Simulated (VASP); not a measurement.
Write the native input for VASP 6.6.1 that does the following.

```
Task                   : single point
Functional             : PBE
Potentials or basis    : VASP PAW PBE potentials, release 64 (Si, O)
Cutoff                 : 520 eV
k mesh                 : 2 × 2 × 1
Occupations            : gaussian, width 0.05 eV
Spin                   : no spin polarisation
Dipole correction      : no
Further INCAR settings : LREAL = Auto; ALGO = Normal; EDIFF = 1e-06; NBANDS = 116
```

The structure of Si12O23 (a cell with a defect) lies in POSCAR:

```
Si12O23
1.0
   -2.4509500000      4.2451700000      5.3988000000
    4.9019000000      0.0000000000      5.3988000000
    4.9019000000      8.4903400000      0.0000000000
Si O
12 23
Direct
    0.9349476743      0.3895822212      0.0399575496
    0.5564830102      0.1129764993      0.9423385895
    0.0020390501     -0.0140819115      0.2701670234
    0.9336087763      0.3579515705      0.5628296430
    0.5775030879      0.1034167462      0.4411509099
   -0.0248143962      0.0398642221      0.7397021003
    0.4449547376      0.9028366234      0.2721395723
    0.0738617611      0.5631535015      0.2335491002
    0.5042861513      0.5050927848      0.5064258391
    0.4170459803      0.9276598803      0.7667030903
    0.0758995929      0.6003714303      0.7065677376
    0.4836775047      0.5130571400      0.0113542882
    0.0145461145      0.1498243012      0.1083290270
    0.9710698339      0.5240627882      0.1265093593
    0.3078766966      0.5686719809      0.1551972105
    0.4418144315      0.3295890286      0.9761687553
    0.5193619734      0.9315434130      0.0924063266
    0.2028278686      0.9331643889      0.3262921411
    0.1808326525      0.0098482396      0.7805999110
    0.9757822753      0.5319364770      0.6128903387
    0.3102503263      0.5979968767      0.6251166175
    0.4606202164      0.3241063895      0.4682404799
    0.5325053887      0.9278869207      0.5935668182
    0.5510981139      0.6787598175      0.3526849125
    0.5051615562      0.0716147645      0.3126522985
    0.8174733929      0.0859425514      0.3920993125
    0.9592866854      0.7837671414      0.2636076932
    0.0585245471      0.3823951017      0.3866140047
    0.6926782772      0.4210508848      0.5790180320
    0.4741167220      0.7018797957      0.8662811990
    0.4761006340      0.0869687517      0.8168056723
    0.7955245307      0.0990531532      0.8825790402
    0.9597537182      0.8285536834      0.7228030100
    0.0636290025      0.4397061831      0.8680686601
    0.6973094673      0.4494236957      0.0503787562
```

One way to write it, as run:

INCAR

```
ALGO = Normal ; EDIFF = 1E-6
ENCUT = 520 ; GGA = PE
GGA_COMPAT = F ; ISIF = 2
ISMEAR = 0 ; LASPH = T
LCHARG = F ; LREAL = Auto
LWAVE = F ; NBANDS = 116
NELM = 120 ; PREC = Accurate
SIGMA = 0.05
```

KPOINTS

```
k-points
0
Gamma
  2 2 1
```

Potentials or basis: VASP PAW PBE potentials, release 64 (Si, O).

Run with:

```bash
$ cat potpaw_PBE.64/Si/POTCAR potpaw_PBE.64/O/POTCAR > POTCAR
$ mpirun -np 1 vasp_std > vasp.out
```

Results of the run:

- Pressure: 3.0 GPa
- Largest force: 0.439 eV/Å
- Band gap on the k mesh: 5.46 eV

Caveat: the k points lie up to 0.70 Å⁻¹ apart.

Wall time 9.5 min on 1 thread of Oxide Virtual Turin-like Processor, on a shared host, peak memory 0.5 GiB.
